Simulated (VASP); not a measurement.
Input of a VASP 6.6.1 run:

File INCAR:

```
  PREC = Accurate
  ENCUT = 520
  EDIFF = 1E-6
  ISMEAR = -1
  SIGMA = 0.02
  LREAL = Auto
  LASPH = True
  NELM = 100
  ALGO = Normal
  ISIF = 2
  LWAVE = False
  LCHARG = True
  GGA = PE
  LELF = True
  LVHAR = True
  NBANDS = 86
```

File KPOINTS:

```
Automatic mesh
0
Gamma
  3 3 2
```

The input POSCAR:

```
Ga2SbP
1.0
    8.1710381533      0.0000000000      0.0000000000
   -4.0855190767      7.0763266161      0.0000000000
    0.0000000000      0.0000000000      6.7573349523
P Sb Ga
4 4 8
Direct
    0.3329193106      0.1686469640      0.0026713194
    0.3399266587      0.6710218815      0.0089560456
    0.8305032834      0.1663095931      0.0055974730
    0.8365764757      0.6716158337     -0.0082642048
    0.1646924703      0.3327862220      0.5023184471
    0.1719423931      0.8391212450      0.4797050942
    0.6630100536      0.3364711847      0.4997517548
    0.6630618409      0.8208556946      0.5028649644
    0.3268657241      0.1583253658      0.6558733630
    0.1634877605      0.3372143669      0.1037198844
    0.3265625447      0.6676270410      0.6534916548
    0.1674986040      0.8327645571      0.1012055795
    0.8206843888      0.1568357511      0.6477276960
    0.6739630628      0.3439379119      0.0951666603
    0.8455968864      0.6678004361      0.6483931951
    0.6793274024      0.8377981009      0.1111645353
```

Potentials or basis: VASP PAW PBE potentials, release 64 (P, Sb, Ga_d).

Launch:

```console
$ cat potpaw_PBE.64/P/POTCAR potpaw_PBE.64/Sb/POTCAR potpaw_PBE.64/Ga_d/POTCAR > POTCAR
$ mpirun -np 1 vasp_std > vasp.out
```

Task: Estimate the band gap on the k mesh.

Result: Zero (band 72 reaches 5.31 eV, above the bottom of band 73 at 5.27 eV).

Task: Estimate the largest force.

Result: 0.795 eV/Å.

Task: What does it give for the pressure?

Result: 2.2 GPa.

Stress tensor (GPa, compression positive):
```
 1.84 -0.16 -0.02
-0.16  2.45  0.17
-0.02  0.17  2.22
```

Caveat: the k points lie up to 0.46 Å⁻¹ apart; spin-orbit coupling is left out, which moves the levels of the heavy elements.

The PBE single point behind this (16 atoms in its input) needed 6 min on one MPI rank of Intel Xeon 6975P-C (Granite Rapids). The host was shared with other jobs.
